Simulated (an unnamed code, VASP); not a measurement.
## Two plane-wave programs on ZrSi2

Contents of INCAR:

```
PREC = Accurate
ENCUT = 520
EDIFF = 1E-7
ISMEAR = -1
SIGMA = 0.05
LREAL = False
LASPH = True
NELM = 60
ALGO = Normal
ISIF = 2
LWAVE = False
LCHARG = True
GGA = PE
LELF = True
LVHAR = True
NBANDS = 29
```

KPOINTS

```
regular mesh
0
Gamma
  7 7 7
```

File POSCAR:

```
ZrSi2
1.0
    1.8405633837     -7.3180522014      0.0000000000
    1.8405633837      7.3180522014      0.0000000000
    0.0000000000      0.0000000000      3.6473549621
Zr Si
2 4
Direct
    0.1054000000      0.8946000000      0.2500000000
    0.8946000000      0.1054000000      0.7500000000
    0.7504000000      0.2496000000      0.2500000000
    0.2496000000      0.7504000000      0.7500000000
    0.4478000000      0.5522000000      0.2500000000
    0.5522000000      0.4478000000      0.7500000000
```

The input input.yaml:

```yaml
crystal:
  lattice:
    - [1.8405633837, -7.3180522014, 0.0]
    - [1.8405633837, 7.3180522014, 0.0]
    - [0.0, 0.0, 3.6473549621]
  atoms:
    - { symbol: Zr, position: [0.1054, 0.8946, 0.25] }
    - { symbol: Zr, position: [0.8946, 0.1054, 0.75] }
    - { symbol: Si, position: [0.7504, 0.2496, 0.25] }
    - { symbol: Si, position: [0.2496, 0.7504, 0.75] }
    - { symbol: Si, position: [0.4478, 0.5522, 0.25] }
    - { symbol: Si, position: [0.5522, 0.4478, 0.75] }
hamiltonian:
  xc: pbe
  pseudopotentials: { kind: paw }
kpoints:
  mp_grid: { grid: [7, 7, 7] }
scf:
  occupations: { method: fermi_dirac, width: 0.05 }
output:
  forces: true
  stress: true
  eigenvalues: true
  write_density: true
  write_potential: true
  elf: true
  volumetric_format: npy
```

Alike in both runs: task single point; functional PBE; k mesh 7 × 7 × 7; occupations fermi-dirac, width 0.05 eV; no spin polarisation.

```csv
,VASP,unnamed code
version,VASP 6.6.1,unnamed code
potentials or method,"VASP PAW PBE potentials, release 64 (Zr_sv, Si)",unnamed-code PAW
plane-wave cutoff (eV),520,420
valence electrons in the cell,40,40
```

VASP gave:

| Property | Result |
| --- | --- |
| gap on the k mesh at the Fermi level (eV) | none |
| pressure (GPa) | 3.7 |
| traceless stress, the component that is largest in VASP (GPa) | -0.76 |
| rms of the force components (eV/Å) | 0.085 |

Problem. What did the unnamed code give for the same quantities?

Solution. gap on the k mesh at the Fermi level (eV): none; pressure (GPa): 3.7; traceless stress, the component that is largest in VASP (GPa): -0.78; rms of the force components (eV/Å): 0.089.

Atom by atom the forces differ by 0.004 eV/Å (rms over components). A gap of «none» marks a metal or a gap that the smearing closes.

Run times:

|  | VASP | unnamed code |
| --- | --- | --- |
| wall time | not given | 5 s |
| run on | 1 core | 2 threads |
| processor | Intel Xeon Platinum 8259CL (Skylake/Cascade Lake) | Arm Neoverse V2 |
| launch command | `mpirun -np 1 vasp_std > vasp.out` | `dft run input.yaml --threads 2 --pin off --max-ram 5120MiB --backend cpu --events-out ev --progress --plain --runs-dir out` |

Each time is that of a single run on a host shared with other jobs, which can slow it. A time includes anything else that the run computed. The unnamed code was a development build.
